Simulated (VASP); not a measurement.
# Te2Mo in VASP: single point with PBEsol+D4

Aim: the single point of Te2Mo with PBEsol+D4.

Program: VASP 6.6.1. These are calculated values, not measurements. Logs are shortened: lines on timing, memory, paths and dates and some standing lists are left out, and cuts for length are marked.

### 1 The cell of the first run

The cell holds a slab with vacuum, 3 atoms: a = 3.490 Å, b = 3.490 Å, c = 24.280 Å, α = 90.00°, β = 90.00°, γ = 120.00°.

### 2 Single point, PBEsol+D4

INCAR reads:

```
PREC     = Accurate       # precision mode
ENCUT    = 400            # plane-wave cutoff, eV
EDIFF    = 1E-6           # SCF threshold, eV
ISMEAR   = 0              # smearing method
SIGMA    = 0.04           # smearing width, eV
LREAL    = F              # projectors in reciprocal space
LASPH    = T              # aspherical terms in the spheres
NELM     = 120            # most SCF steps
ALGO     = Normal         # electronic algorithm
ISIF     = 2              # what is computed and relaxed
LWAVE    = F              # write WAVECAR
LCHARG   = T              # write CHGCAR
LDIPOL   = T            
IDIPOL   = 3            
DIPOL    = 0.5 0.5 0.389
GGA      = PS             # functional
IVDW     = 13             # dispersion correction
LELF     = T              # ELF
LVHAR    = T            
LVACPOTAV= T            
NBANDS   = 20             # bands
GGA_COMPAT= F            
NELMDL   = -8
```

KPOINTS reads:

```
Automatic mesh
0
Gamma
  12 12 1
```

POSCAR reads:

```
Te2Mo
1.0
    3.4897871658      0.0000000000      0.0000000000
   -1.7448935829      3.0222443394      0.0000000000
    0.0000000000      0.0000000000     24.2800000000
Te Mo
2 1
Direct
    0.6666666667      0.3333333333      0.3148357407
    0.6666666667      0.3333333333      0.4631497812
    0.3333333333      0.6666666667      0.3888721512
```

Potentials or basis: VASP PAW PBE potentials, release 64 (Te, Mo_sv).

Run with:

```console
$ cat potpaw_PBE.64/Te/POTCAR potpaw_PBE.64/Mo_sv/POTCAR > POTCAR
$ mpirun -np 1 vasp_std > vasp.out
```

OUTCAR:

```text
PREC = Accurate
   ENCUT = 400
   EDIFF = 1E-6
   ISMEAR = 0
   LREAL = F
   LASPH = T
   NELM = 120
   ISIF = 2
   GGA = PS
   IVDW = 13
   NELMDL = -8

 ion  position               nearest neighbor table
   1  0.667  0.333  0.315-   3 2.70   3 2.70   3 2.70   2 3.60
   2  0.667  0.333  0.463-   3 2.70   3 2.70   3 2.70   1 3.60
   3  0.333  0.667  0.389-   1 2.70   1 2.70   1 2.70   2 2.70   2 2.70   2 2.70

  LATTYP: Found a hexagonal cell.
 ALAT       =     3.4897871658
 C/A-ratio  =     6.9574443502

  Lattice vectors:

 A1 = (   3.4897871658,   0.0000000000,   0.0000000000)
 A2 = (  -1.7448935829,   3.0222443394,   0.0000000000)
 A3 = (   0.0000000000,   0.0000000000,  24.2800000000)

Analysis of symmetry for initial positions (statically):
=====================================================================
 Subroutine PRICEL returns:
 Original cell was already a primitive cell.

 Routine SETGRP: Setting up the symmetry group for a
 hexagonal supercell.

 Subroutine GETGRP returns: Found  6 space group operations
 (whereof  6 operations were pure point group operations)
 out of a pool of 24 trial point group operations.

The static configuration has the point symmetry C_3v.

Analysis of symmetry for dynamics (positions and initial velocities):
=====================================================================
 Subroutine PRICEL returns:
 Original cell was already a primitive cell.

 Routine SETGRP: Setting up the symmetry group for a
 hexagonal supercell.

 Subroutine GETGRP returns: Found  6 space group operations
 (whereof  6 operations were pure point group operations)
 out of a pool of 24 trial point group operations.

The dynamic configuration has the point symmetry C_3v.

 Subroutine INISYM returns: Found  6 space group operations
 (whereof  6 operations are pure point group operations),
 and found     1 'primitive' translations

----------------------------------------------------------------------------------------

                                     Primitive cell

  volume of cell :     256.0809

  direct lattice vectors                    reciprocal lattice vectors
     3.489787166  0.000000000  0.000000000     0.286550426  0.165439966  0.000000000
    -1.744893583  3.022244339  0.000000000     0.000000000  0.330879932  0.000000000
     0.000000000  0.000000000 24.280000000     0.000000000  0.000000000  0.041186161

  length of vectors
     3.489787166  3.489787166 24.280000000     0.330879932  0.330879932  0.041186161

  position of ions in fractional coordinates (direct lattice)
     0.666666667  0.333333333  0.314835741
     0.666666667  0.333333333  0.463149781
     0.333333333  0.666666667  0.388872151

  ion indices of the primitive-cell ions
   primitive index   ion index
                 1           1
                 2           2
                 3           3

----------------------------------------------------------------------------------------

 KPOINTS: Automatic mesh

Automatic generation of k-mesh.
 Grid dimensions read from file:
 generate k-points for:   12   12    1

 Generating k-lattice:

  Cartesian coordinates                     Fractional coordinates (reciprocal lattice)
     0.023879202  0.013786664  0.000000000     0.083333333  0.000000000  0.000000000
     0.000000000  0.027573328  0.000000000     0.000000000  0.083333333  0.000000000
     0.000000000  0.000000000  0.041186161     0.000000000  0.000000000  1.000000000

  Length of vectors
     0.027573328  0.027573328  0.041186161

  Shift w.r.t. Gamma in fractional coordinates (k-lattice)
     0.000000000  0.000000000  0.000000000

 Subroutine IBZKPT returns following result:
 ===========================================

 Found     19 irreducible k-points:

 Following reciprocal coordinates:
            Coordinates               Weight
  0.000000  0.000000  0.000000      1.000000
  0.083333  0.000000  0.000000      6.000000
  0.166667 -0.000000  0.000000      6.000000
  0.250000  0.000000  0.000000      6.000000
  0.333333  0.000000  0.000000      6.000000
  0.416667  0.000000  0.000000      6.000000
[... 11 lines left out ...]
  0.333333  0.250000  0.000000     12.000000
  0.333333  0.333333  0.000000      2.000000
   k-points           NKPTS =     19   k-points in BZ     NKDIM =     19   number of bands    NBANDS=     20
   number of dos      NEDOS =    301   number of ions     NIONS =      3
   total plane-waves  NPLWV =  92160
   dimension x,y,z NGX =    24 NGY =   24 NGZ =  160
   dimension x,y,z NGXF=    48 NGYF=   48 NGZF=  320
   ions per type =               2   1
   NGX,Y,Z   is equivalent  to a cutoff of  11.43, 11.43, 10.96 a.u.
   NGXF,Y,Z  is equivalent  to a cutoff of  22.87, 22.87, 21.91 a.u.
 SYSTEM =  unknown system
   PREC   = accura    normal or accurate (medium, high low for compatibility)
   ISTART =      0    job   : 0-new  1-cont  2-samecut
   ICHARG =      2    charge: 1-file 2-atom 10-const
   ISPIN  =      1    spin polarized calculation?
   LNONCOLLINEAR =      F non collinear calculations
   LSORBIT =      F    spin-orbit coupling
   LASPH  =      T    aspherical Exc in radial PAW
   ENCUT  =  400.0 eV  29.40 Ry    5.42 a.u.   5.69  5.69 39.59*2*pi/ulx,y,z
   NELM   =    120;   NELMIN=  2; NELMDL= -8     # of ELM steps
   EDIFF  = 0.1E-05   stopping-criterion for ELM
   LREAL  =      F    real-space projection
   EDIFFG = 0.1E-04   stopping-criterion for IOM
   NSW    =      0    number of steps for IOM
   IBRION =     -1    ionic relax: 0-MD 1-quasi-New 2-CG
   NFREE  =      0    steps in history (QN), initial steepest desc. (CG)
   ISIF   =      2    stress and relaxation
   ISYM   =      2    0-nonsym 1-usesym 2-fastsym
   POTIM  = 0.5000    time-step for ionic-motion
   TEBEG  =    0.0;   TEEND  =   0.0 temperature during run
   PSTRESS=    0.0 pullay stress
   NELECT =      26.0000    total number of electrons
   NUPDOWN=      -1.0000    fix difference up-down
   EMIN   =  10.00;   EMAX   =-10.00  energy-range for DOS
   EFERMI =   0.00;   METHOD = LEGACY
   ISMEAR =     0;   SIGMA  =   0.04  broadening in eV -4-tet -1-fermi 0-gaus
   EFERMI_NEDOS =   21; number of points for ismear=-14 and -15
   IALGO  =     38    algorithm
   IMIX   =      4    mixing-type and parameters
     AMIX     =   0.40;   BMIX     =  1.00
     AMIX_MAG =   1.60;   BMIX_MAG =  1.00
  volume/ion in A,a.u.               =      85.36       576.04
  Fermi-wavevector in a.u.,A,eV,Ry     =   0.763731  1.443242  7.936067  0.583284
  Thomas-Fermi vector in A             =   1.863477
   LORBIT       =      0    0 simple, 1 ext, 2 COOP (PROOUT), +10 PAW based schemes
   GGA     = PS    functional components
   LHFCALC =     F    Hartree Fock is set to
   AEXX    =    0.0000 exact exchange contribution
   IVDW    =    13    specifies the selected vdW correction
   LEPSILON=     F    determine dielectric tensor
   LRPA    =     F    only Hartree local field effects (RPA)
 non-spin polarized calculation
 Gauss-broadening in eV      SIGMA  =   0.04
  energy-cutoff  :      400.00
  volume of cell :      256.08
 maximum number of plane-waves:      4673
 NGX is ok and might be reduce to    24
   NGX = 11   NGY = 11   NGZ = 79

 number of electron      26.0000001 magnetization

 dipolmoment           0.000000      0.000000     -0.000482 electrons x Angstroem

 Free energy of the ion-electron system (eV)
  ---------------------------------------------------
  ext. energy  EPLUGINS =         0.00000000
  ---------------------------------------------------
  free energy    TOTEN  =       -19.61295689 eV

  energy without entropy =      -19.61295689  energy(sigma->0) =      -19.61295689

 E-fermi :  -0.8573     XC(G=0):  -3.5127

 val. band max:       -1.2006849765   @ k =   0.3333   0.3333   0.0000
 cond. band min:       0.0008660430   @ k =   0.3333   0.3333   0.0000
 fundamental gap:      1.2015510195
 Fermi energy:        -0.8572532953

 k-point     1 :       0.0000    0.0000    0.0000
  band No.  band energies     occupation
      1     -61.7187      2.00000
      2     -35.9386      2.00000
      3     -35.7832      2.00000
      4     -35.7832      2.00000
      5     -13.9916      2.00000
      6     -13.0097      2.00000
[... 12 lines left out ...]
     19       3.3948      0.00000
     20       3.9220      0.00000

 k-point     2 :       0.0833    0.0000    0.0000
  band No.  band energies     occupation
      1     -61.7179      2.00000
      2     -35.9364      2.00000
      3     -35.7930      2.00000
      4     -35.7854      2.00000
      5     -13.8902      2.00000
      6     -12.9394      2.00000
[... 12 lines left out ...]
     19       3.5149      0.00000
     20       4.0488      0.00000

 k-point     3 :       0.1667   -0.0000    0.0000
  band No.  band energies     occupation
      1     -61.7159      2.00000
      2     -35.9304      2.00000
      3     -35.8196      2.00000
      4     -35.7916      2.00000
      5     -13.5952      2.00000
      6     -12.7352      2.00000
[... 12 lines left out ...]
     19       3.8627      0.00000
     20       4.3832      0.00000

 k-point     4 :       0.2500    0.0000    0.0000
  band No.  band energies     occupation
      1     -61.7131      2.00000
      2     -35.9223      2.00000
      3     -35.8557      2.00000
      4     -35.8001      2.00000
      5     -13.1373      2.00000
      6     -12.4204      2.00000
[... 314 lines left out ...]
 k-point    18 :       0.3333    0.2500    0.0000
  band No.  band energies     occupation
      1     -61.7065      2.00000
      2     -35.9030      2.00000
      3     -35.9027      2.00000
      4     -35.8578      2.00000
      5     -11.6253      2.00000
      6     -11.4028      2.00000
[... 12 lines left out ...]
     19       4.8198      0.00000
     20       5.9721      0.00000

 k-point    19 :       0.3333    0.3333    0.0000
  band No.  band energies     occupation
      1     -61.7061      2.00000
      2     -35.9019      2.00000
      3     -35.8926      2.00000
      4     -35.8737      2.00000
      5     -11.5185      2.00000
      6     -11.3281      2.00000
[... 12 lines left out ...]
     19       3.9759      0.00000
     20       6.1723      0.00000

------------------------ aborting loop because EDIFF is reached ----------------------------------------

  DFT-D4 for vdW energy calculation

  Edisp (eV):   -0.67797

  FORCE on cell =-STRESS in cart. coord.  units (eV):
  Direction    XX          YY          ZZ          XY          YZ          ZX
  --------------------------------------------------------------------------------------
  -------------------------------------------------------------------------------------
  Total      -0.63608    -0.63608    -0.03596    -0.00000     0.00000     0.00000
  in kB      -3.97964    -3.97964    -0.22502    -0.00000     0.00000     0.00000
  external pressure =       -2.73 kB  Pullay stress =        0.00 kB

 VOLUME and BASIS-vectors are now :
 -----------------------------------------------------------------------------
  energy-cutoff  :      400.00
  volume of cell :      256.08
      direct lattice vectors                 reciprocal lattice vectors
     3.489787166  0.000000000  0.000000000     0.286550426  0.165439966  0.000000000
    -1.744893583  3.022244339  0.000000000     0.000000000  0.330879932  0.000000000
     0.000000000  0.000000000 24.280000000     0.000000000  0.000000000  0.041186161

 POSITION                                       TOTAL-FORCE (eV/Angst)
 -----------------------------------------------------------------------------------
      1.74489      1.00741      7.64421        -0.000000      0.000000     -0.049364
      1.74489      1.00741     11.24528         0.000000     -0.000000     -0.017047
     -0.00000      2.01483      9.44182         0.000000      0.000000      0.066411
 -----------------------------------------------------------------------------------
    total drift:                                0.000000     -0.000000     -0.000304

  FREE ENERGIE OF THE ION-ELECTRON SYSTEM (eV)
  ---------------------------------------------------
  free  energy   TOTEN  =       -20.2909279179 eV

  energy  without entropy=      -20.2909279179  energy(sigma->0) =      -20.29092792

 vacuum level on the upper side and lower side of the slab         3.740         3.748
```

It took 1.9 min on 1 thread of Intel Xeon 8481C, shared host; peak memory 0.31 GiB.

What came out:

| Quantity | Value |
| --- | --- |
| Free energy | -20.2909 eV |
| Largest force | 0.066 eV/Å |
| Band gap on the k mesh | 1.20 eV |
| Dispersion energy per atom | -0.226 eV |

Forces on the atoms (eV/Å):
```
Te   0.000  0.000 -0.049
Te   0.000  0.000 -0.017
Mo   0.000  0.000  0.066
```

Levels at points of the mesh, in eV from the valence-band top:
| k point | band 9 | band 10 | band 11 | band 12 | band 13 | band 14 | band 15 | band 16 | band 17 | band 18 |
| --- | --- | --- | --- | --- | --- | --- | --- | --- | --- | --- |
| (0.00, 0.00, 0.00) | -1.65 | -1.65 | -0.83 | -0.83 | -0.56 | 3.29 | 3.29 | 3.60 | 3.60 | 4.32 |
| (0.50, 0.00, 0.00) | -3.38 | -2.31 | -1.68 | -0.78 | -0.19 | 1.54 | 1.85 | 3.39 | 3.86 | 4.02 |

Caveat: the PAW data sets were made with another functional, which shifts forces and pressure a little; spin-orbit coupling is left out, which moves the levels of the heavy elements.
